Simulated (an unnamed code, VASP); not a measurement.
# Two plane-wave programs on ZnSnP2

File POSCAR:

```
ZnSnP2
1.0
    4.0052248081      0.0000000000      0.0000000000
    0.0000000000      4.0052248081      0.0000000000
    0.0000000000      0.0000000000      5.6299616890
Zn Sn P
1 1 2
Direct
    0.0000000000      0.0000000000      0.0000000000
    0.5000000000      0.5000000000      0.5000000000
    0.0000000000      0.5000000000      0.2269203655
    0.5000000000      0.0000000000      0.7730796345
```

The input INCAR.step1:

```
PREC = Accurate ; ENCUT = 400
EDIFF = 1E-5 ; ISMEAR = 0
SIGMA = 0.01 ; LREAL = False
LASPH = True ; NELM = 120
ALGO = Normal ; ISIF = 2
LWAVE = True ; LCHARG = False
NBANDS = 26 ; GGA = PE
GGA_COMPAT = False
```

File INCAR.step2:

```
PREC = Accurate ; ENCUT = 400
EDIFF = 1E-6 ; ISMEAR = 0
SIGMA = 0.01 ; LREAL = False
LASPH = True ; NELM = 120
ALGO = Normal ; ISIF = 2
LWAVE = False ; LCHARG = False
GGA = PE ; LHFCALC = True
AEXX = 0.3 ; HFSCREEN = 0.5
PRECFOCK = Normal ; NBANDS = 26
ISTART = 1 ; GGA_COMPAT = False
```

Contents of KPOINTS:

```
Automatic mesh
0
Gamma
  4 4 2
```

Input for the unnamed code:

```yaml
crystal:
  lattice:
    - [4.0052248081, 0.0, 0.0]
    - [0.0, 4.0052248081, 0.0]
    - [0.0, 0.0, 5.629961689]
  atoms:
    - { symbol: Zn, position: [0.0, 0.0, 0.0] }
    - { symbol: Sn, position: [0.5, 0.5, 0.5] }
    - { symbol: P, position: [0.0, 0.5, 0.2269203655] }
    - { symbol: P, position: [0.5, 0.0, 0.7730796345] }
kpoints:
  mp_grid: { grid: [4, 4, 2] }
hamiltonian:
  xc: { exchange: pbe, correlation: pbe, exx: { coeff: 0.3, omega: 0.5 } }
scf:
  occupations: { method: fixed }
  n_extra_bands: 5
output:
  forces: true
  stress: true
  eigenvalues: true
```

Alike in both runs: task single point; functional PBE-based screened hybrid with a share of 0.3 of exact exchange and HFSCREEN = 0.5; k mesh 4 × 4 × 2; no spin polarisation.

|  | VASP | unnamed code |
| --- | --- | --- |
| version | VASP 6.6.1 | unnamed code |
| potentials or method | VASP PAW PBE potentials, release 64 (Zn, Sn_d, P) | plane waves |
| plane-wave cutoff (eV) | 400 | 420 |
| occupations | gaussian, width 0.01 eV | fixed |
| valence electrons in the cell | 36 | 36 |

|  | VASP | unnamed code | unnamed code less VASP |
| --- | --- | --- | --- |
| gap on the k mesh at the Fermi level (eV) | 0.99 | 0.99 | -0.004 |
| pressure (GPa) | 0.9 | 1.2 | +0.27 |
| traceless stress, the component that is largest in VASP (GPa) | -0.66 | -0.65 | +0.008 |
| rms of the force components (eV/Å) | 0.084 | 0.078 | -0.0057 |

VASP's potentials were made for PBE, not for PBE-based screened hybrid. Atom by atom the forces differ by 0.006 eV/Å (rms over components). The unnamed code's warnings: stress exchange threshold loose, stress scf threshold loose.

The k mesh is coarse, so the values compare programs but aren't converged.

Cost of the runs:

- unnamed code: 12 s of wall time on 4 threads of an Arm Neoverse V2, started by `dft run input.yaml --threads 4 --pin off --max-ram 5529MiB --backend cpu --events-out ev --progress --plain --runs-dir out`.

Each time is that of a single run on a shared host, so it is rough. A time includes anything else that the run computed. The unnamed code was a development build.
